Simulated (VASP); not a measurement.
# LiCl (P4_2/mnm) in VASP: notebook, part 2 of 2

VASP 6.6.1. Earlier steps stand in the parts before.

## 5. Relaxation of shape and atoms at fixed volume, PBE (19.89 Å³/atom)

This run uses another cell than the first one, of 19.89 Å³/atom.

Contents of INCAR:

```
PREC = Accurate
ENCUT = 600
EDIFF = 1E-7
ISMEAR = 0
SIGMA = 0.02
LREAL = F
LASPH = T
NELM = 60
ALGO = Normal
ISIF = 4
LWAVE = F
LCHARG = F
GGA = PE
IBRION = 2
NSW = 50
EDIFFG = -0.01
```

Contents of KPOINTS:

```
Automatic mesh
0
Gamma
  4 4 6
```

Contents of POSCAR:

```
LiCl
1.0
    6.4006440938      0.0000000000      0.0000000000
    0.0000000000      6.4006440938      0.0000000000
    0.0000000000      0.0000000000      3.8835338751
Li Cl
4 4
Direct
    0.6711192254      0.6711192254      0.0000000000
    0.8288807746      0.1711192254      0.5000000000
    0.3288807746      0.3288807746      0.0000000000
    0.1711192254      0.8288807746      0.5000000000
    0.8066655300      0.8066655300      0.5000000000
    0.6933344700      0.3066655300      0.0000000000
    0.1933344700      0.1933344700      0.5000000000
    0.3066655300      0.6933344700      0.0000000000
```

Potentials or basis: VASP PAW PBE potentials, release 64 (Li_sv, Cl).

Launch:

```console
cat potpaw_PBE.64/Li_sv/POTCAR potpaw_PBE.64/Cl/POTCAR > POTCAR
mpirun -np 1 vasp_std > vasp.out
```

OUTCAR:

```text
PREC = Accurate
   ENCUT = 600
   EDIFF = 1E-7
   ISMEAR = 0
   LREAL = F
   LASPH = T
   NELM = 60
   ISIF = 4
   GGA = PE
   IBRION = 2
   NSW = 50
   EDIFFG = -0.01

 ion  position               nearest neighbor table
   1  0.671  0.671  0.000-   5 2.30   5 2.30   8 2.34   6 2.34
   2  0.829  0.171  0.500-   6 2.30   6 2.30   7 2.34   5 2.34
   3  0.329  0.329  0.000-   7 2.30   7 2.30   8 2.34   6 2.34
   4  0.171  0.829  0.500-   8 2.30   8 2.30   5 2.34   7 2.34
   5  0.807  0.807  0.500-   1 2.30   1 2.30   4 2.34   2 2.34
   6  0.693  0.307  0.000-   2 2.30   2 2.30   3 2.34   1 2.34
   7  0.193  0.193  0.500-   3 2.30   3 2.30   4 2.34   2 2.34
   8  0.307  0.693  0.000-   4 2.30   4 2.30   1 2.34   3 2.34

  LATTYP: Found a simple tetragonal cell.
 ALAT       =     6.4006440938
 C/A-ratio  =     0.6067411058

  Lattice vectors:

 A1 = (   6.4006440938,   0.0000000000,   0.0000000000)
 A2 = (   0.0000000000,   6.4006440938,   0.0000000000)
 A3 = (   0.0000000000,   0.0000000000,   3.8835338751)

Analysis of symmetry for initial positions (statically):
=====================================================================
 Subroutine PRICEL returns:
 Original cell was already a primitive cell.

 Routine SETGRP: Setting up the symmetry group for a
 simple tetragonal supercell.

 Subroutine GETGRP returns: Found 16 space group operations
 (whereof  8 operations were pure point group operations)
 out of a pool of 16 trial point group operations.

The static configuration has the point symmetry D_2h.
 The point group associated with its full space group is D_4h.

Analysis of symmetry for dynamics (positions and initial velocities):
=====================================================================
 Subroutine PRICEL returns:
 Original cell was already a primitive cell.

 Routine SETGRP: Setting up the symmetry group for a
 simple tetragonal supercell.

 Subroutine GETGRP returns: Found 16 space group operations
 (whereof  8 operations were pure point group operations)
 out of a pool of 16 trial point group operations.

The dynamic configuration has the point symmetry D_2h.
 The point group associated with its full space group is D_4h.

 Subroutine INISYM returns: Found 16 space group operations
 (whereof  8 operations are pure point group operations),
 and found     1 'primitive' translations

----------------------------------------------------------------------------------------

                                     Primitive cell

  volume of cell :     159.1016

  direct lattice vectors                    reciprocal lattice vectors
     6.400644094  0.000000000  0.000000000     0.156234277  0.000000000  0.000000000
     0.000000000  6.400644094  0.000000000     0.000000000  0.156234277  0.000000000
     0.000000000  0.000000000  3.883533875     0.000000000  0.000000000  0.257497432

  length of vectors
     6.400644094  6.400644094  3.883533875     0.156234277  0.156234277  0.257497432

  position of ions in fractional coordinates (direct lattice)
     0.671119225  0.671119225  0.000000000
     0.828880775  0.171119225  0.500000000
     0.328880775  0.328880775  0.000000000
     0.171119225  0.828880775  0.500000000
     0.806665530  0.806665530  0.500000000
     0.693334470  0.306665530  0.000000000
     0.193334470  0.193334470  0.500000000
     0.306665530  0.693334470  0.000000000

  ion indices of the primitive-cell ions
   primitive index   ion index
                 1           1
                 2           2
                 3           3
                 4           4
                 5           5
                 6           6
                 7           7
                 8           8

----------------------------------------------------------------------------------------

 KPOINTS: Automatic mesh

Automatic generation of k-mesh.
 Grid dimensions read from file:
 generate k-points for:    4    4    6

 Generating k-lattice:

  Cartesian coordinates                     Fractional coordinates (reciprocal lattice)
     0.039058569  0.000000000  0.000000000     0.250000000  0.000000000  0.000000000
     0.000000000  0.039058569  0.000000000     0.000000000  0.250000000  0.000000000
     0.000000000  0.000000000  0.042916239     0.000000000  0.000000000  0.166666667

  Length of vectors
     0.039058569  0.039058569  0.042916239

  Shift w.r.t. Gamma in fractional coordinates (k-lattice)
     0.000000000  0.000000000  0.000000000

 Subroutine IBZKPT returns following result:
 ===========================================

 Found     24 irreducible k-points:

 Following reciprocal coordinates:
            Coordinates               Weight
  0.000000  0.000000  0.000000      1.000000
  0.250000  0.000000  0.000000      4.000000
  0.500000  0.000000  0.000000      2.000000
  0.250000  0.250000  0.000000      4.000000
  0.500000  0.250000  0.000000      4.000000
  0.500000  0.500000  0.000000      1.000000
[... 16 lines left out ...]
  0.500000  0.250000  0.500000      4.000000
  0.500000  0.500000  0.500000      1.000000
   k-points           NKPTS =     24   k-points in BZ     NKDIM =     24   number of bands    NBANDS=     25
   number of dos      NEDOS =    301   number of ions     NIONS =      8
   total plane-waves  NPLWV =  93312
   dimension x,y,z NGX =    54 NGY =   54 NGZ =   32
   dimension x,y,z NGXF=   108 NGYF=  108 NGZF=   64
   ions per type =               4   4
   NGX,Y,Z   is equivalent  to a cutoff of  14.03, 14.03, 13.70 a.u.
   NGXF,Y,Z  is equivalent  to a cutoff of  28.05, 28.05, 27.40 a.u.
 SYSTEM =  unknown system
   PREC   = accura    normal or accurate (medium, high low for compatibility)
   ISTART =      0    job   : 0-new  1-cont  2-samecut
   ICHARG =      2    charge: 1-file 2-atom 10-const
   ISPIN  =      1    spin polarized calculation?
   LNONCOLLINEAR =      F non collinear calculations
   LSORBIT =      F    spin-orbit coupling
   LASPH  =      T    aspherical Exc in radial PAW
   ENCUT  =  600.0 eV  44.10 Ry    6.64 a.u.  12.78 12.78  7.76*2*pi/ulx,y,z
   NELM   =     60;   NELMIN=  2; NELMDL= -5     # of ELM steps
   EDIFF  = 0.1E-06   stopping-criterion for ELM
   LREAL  =      F    real-space projection
   EDIFFG = -.1E-01   stopping-criterion for IOM
   NSW    =     50    number of steps for IOM
   IBRION =      2    ionic relax: 0-MD 1-quasi-New 2-CG
   NFREE  =      1    steps in history (QN), initial steepest desc. (CG)
   ISIF   =      4    stress and relaxation
   ISYM   =      2    0-nonsym 1-usesym 2-fastsym
   POTIM  = 0.5000    time-step for ionic-motion
   TEBEG  =    0.0;   TEEND  =   0.0 temperature during run
   PSTRESS=    0.0 pullay stress
   NELECT =      40.0000    total number of electrons
   NUPDOWN=      -1.0000    fix difference up-down
   EMIN   =  10.00;   EMAX   =-10.00  energy-range for DOS
   EFERMI =   0.00;   METHOD = LEGACY
   ISMEAR =     0;   SIGMA  =   0.02  broadening in eV -4-tet -1-fermi 0-gaus
   EFERMI_NEDOS =   21; number of points for ismear=-14 and -15
   IALGO  =     38    algorithm
   IMIX   =      4    mixing-type and parameters
     AMIX     =   0.40;   BMIX     =  1.00
     AMIX_MAG =   1.60;   BMIX_MAG =  1.00
  volume/ion in A,a.u.               =      19.89       134.21
  Fermi-wavevector in a.u.,A,eV,Ry     =   1.033245  1.952550 14.525517  1.067595
  Thomas-Fermi vector in A             =   2.167482
   LORBIT       =      0    0 simple, 1 ext, 2 COOP (PROOUT), +10 PAW based schemes
   GGA     = PE    functional components
   LHFCALC =     F    Hartree Fock is set to
   AEXX    =    0.0000 exact exchange contribution
   IVDW    =     0    specifies the selected vdW correction
   LEPSILON=     F    determine dielectric tensor
   LRPA    =     F    only Hartree local field effects (RPA)
 conjugate gradient relaxation of ions
 non-spin polarized calculation
 Gauss-broadening in eV      SIGMA  =   0.02
  energy-cutoff  :      600.00
  volume of cell :      159.10
 maximum number of plane-waves:      5352
 NGX is ok and might be reduce to    54

--------------------------------------- Ionic step        1  -------------------------------------------

 number of electron      40.0000001 magnetization

 Free energy of the ion-electron system (eV)
  ---------------------------------------------------
  ext. energy  EPLUGINS =         0.00000000
  ---------------------------------------------------
  free energy    TOTEN  =       -29.58012174 eV

  energy without entropy =      -29.58012174  energy(sigma->0) =      -29.58012174

------------------------ aborting loop because EDIFF is reached ----------------------------------------

  FORCE on cell =-STRESS in cart. coord.  units (eV):
  Direction    XX          YY          ZZ          XY          YZ          ZX
  --------------------------------------------------------------------------------------
  -------------------------------------------------------------------------------------
  Total        2.3812768      2.3812768      2.5798058      0.0000000      0.0000000      0.0000000
  in kB       23.9798254     23.9798254     25.9790423      0.0000000      0.0000000      0.0000000
  external PRESSURE =      24.6462310 kB  Pullay stress =       0.0000000 kB
[... 239 lines left out ...]
--------------------------------------- Ionic step        7  -------------------------------------------

 number of electron      40.0000000 magnetization

 Free energy of the ion-electron system (eV)
  ---------------------------------------------------
  ext. energy  EPLUGINS =         0.00000000
  ---------------------------------------------------
  free energy    TOTEN  =       -29.58306630 eV

  energy without entropy =      -29.58306630  energy(sigma->0) =      -29.58306630

 E-fermi :  -0.7113     XC(G=0):  -7.7983

 val. band max:       -0.9491725198   @ k =   0.0000   0.0000   0.0000
 cond. band min:       5.1987096192   @ k =   0.0000   0.0000   0.0000
 fundamental gap:      6.1478821390
 Fermi energy:        -0.7113154192

 k-point     1 :       0.0000    0.0000    0.0000
  band No.  band energies     occupation
      1     -43.7518      2.00000
      2     -43.7494      2.00000
      3     -43.7471      2.00000
      4     -43.7471      2.00000
      5     -13.8585      2.00000
      6     -13.4962      2.00000
[... 696 lines left out ...]
  FREE ENERGIE OF THE ION-ELECTRON SYSTEM (eV)
  ---------------------------------------------------
  free  energy   TOTEN  =       -29.5830662986 eV

  energy  without entropy=      -29.5830662986  energy(sigma->0) =      -29.58306630

 reached required accuracy - stopping structural energy minimisation
```

It took 13 min on 1 thread of Intel Xeon 8259CL, shared host; peak memory 0.31 GiB.

Results:

| Quantity | Value |
| --- | --- |
| Free energy | -29.5831 eV |
| Energy gained by relaxing | 0.4 meV/atom |
| Ionic steps | 7 |
| Pressure after relaxing | 2.3 GPa |
| Largest force after relaxing | 0.008 eV/Å |
| Band gap on the k mesh | 6.15 eV |

Forces on the atoms (eV/Å):
```
Li   0.006  0.006  0.000
Li  -0.006  0.006  0.000
Li  -0.006 -0.006  0.000
Li   0.006 -0.006  0.000
Cl   0.001  0.001  0.000
Cl  -0.001  0.001  0.000
Cl  -0.001 -0.001  0.000
Cl   0.001 -0.001  0.000
```

Step by step:
```csv
step,energy change (eV),largest force (eV/Å),pressure (GPa),volume (Å³)
1,0.0000,0.0230,2.46,159.10
2,-0.0003,0.0231,2.46,159.10
3,-0.0009,0.0241,2.44,159.10
4,-0.0019,0.0260,2.40,159.10
5,-0.0025,0.0296,2.31,159.10
6,-0.0028,0.0193,2.29,159.10
7,-0.0029,0.0081,2.27,159.10
```

Final structure:
```
Li Cl
1.0
     6.33980    0.00000    0.00000
     0.00000    6.33980    0.00000
     0.00000    0.00000    3.95843
Li Cl
4 4
Direct
  0.67162 0.67162 0.00000
  0.82838 0.17162 0.50000
  0.32838 0.32838 0.00000
  0.17162 0.82838 0.50000
  0.80312 0.80312 0.50000
  0.69688 0.30312 0.00000
  0.19688 0.19688 0.50000
  0.30312 0.69688 0.00000
```

Caveat: the cutoff is under 1.25 times the usual one of these potentials, so pressure, stress and relaxed cells hold a basis-set (Pulay) error. A k mesh can miss the band edges.

## 6. The runs side by side

```csv
task,cell,cutoff (eV),smearing,gap on the mesh (eV),pressure (GPa),largest force (eV/Å)
single point,"a = 6.905, b = 6.905, c = 4.034 Å, 8 atoms, atomic positions A",520,gaussian 0.02 eV,5.65,-,0.01
relaxation of cell and atoms,"relaxed from a = 5.993, b = 5.993, c = 3.540 Å, 8 atoms, atomic positions B",600,gaussian 0.1 eV,5.93,0.0,-
relaxation of shape and atoms at fixed volume,"relaxed from a = 6.279, b = 6.279, c = 3.903 Å, 8 atoms, atomic positions C",600,gaussian 0.02 eV,6.19,3.1,-
relaxation of shape and atoms at fixed volume,"relaxed from a = 6.401, b = 6.401, c = 3.884 Å, 8 atoms, atomic positions D",600,gaussian 0.02 eV,6.15,2.3,0.01
```

Alike in all rows: level PBE; potentials or basis VASP PAW PBE potentials, release 64 (Li_sv, Cl); no spin polarisation; k mesh 4 × 4 × 6.

Caveats: the cutoff is under 1.25 times the usual one of these potentials, so pressure, stress and relaxed cells hold a basis-set (Pulay) error; the volume moved by over 15 % at a fixed basis, so the end points are rough (at least some runs).

Absolute energies hang on the potentials; compare differences alone.
